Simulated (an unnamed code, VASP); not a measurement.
One calculation of Cs2CdSi, two programs

```
Cs Cd Si
1.0
     6.35807    0.00000    0.00000
     0.00000    6.35807    0.00000
     0.00000    0.00000    4.14143
Cs Cd Si
2 1 1
Cartesian
  0.0000 3.1790 2.0707
  3.1790 0.0000 2.0707
  3.1790 3.1790 2.0707
  0.0000 0.0000 0.0000
```

Alike in both runs: task relaxation of cell and atoms; functional PBE; k mesh 4 × 4 × 4; occupations gaussian, width 0.1 eV; no spin polarisation.

|  | VASP | unnamed code |
| --- | --- | --- |
| version | VASP 6.6.1 | unnamed code |
| potentials or method | VASP PAW PBE potentials, release 64 (Cs_sv, Cd, Si) | scalar-relativistic, plane waves, PAW |
| plane-wave cutoff (eV) | 600 | 420 |
| valence electrons in the cell | 34 | 42 |

VASP gave:

```
gap on the k mesh at the Fermi level, each at its own relaxed structure (eV)  : none
relaxed volume (Å³/atom)                                                      : 46.41
relaxed length of the cell vector where the two differ most in proportion (Å) : 7.199
```

Task: Estimate the unnamed code's values.

Result: gap on the k mesh at the Fermi level, each at its own relaxed structure (eV): none; relaxed volume (Å³/atom): 45.40; relaxed length of the cell vector where the two differ most in proportion (Å): 7.132.

A gap of «none» marks a metal or a gap that the smearing closes. VASP's potentials hold 34 valence electrons a cell and the unnamed code's 42, so a difference there can come from the potentials and not from the codes.

The k mesh is coarse, so the values compare programs but aren't converged. Neither program's run includes spin-orbit coupling.

Run times:

|  | VASP | unnamed code |
| --- | --- | --- |
| wall time | not given | 27 s |
| run on | 1 core | 1 thread |
| processor | virtual AMD Turin | Arm Neoverse V2 |
| launch command | `mpirun -np 1 vasp_std > vasp.out` | `dft run input.yaml --threads 1 --pin off --max-ram 2048MiB --backend cpu --events-out ev --progress --plain --runs-dir out` |

Each time is that of a single run on a host shared with other jobs, which can slow it. The unnamed code's time covers its whole relaxation, of 5 steps. The unnamed code was a development build.
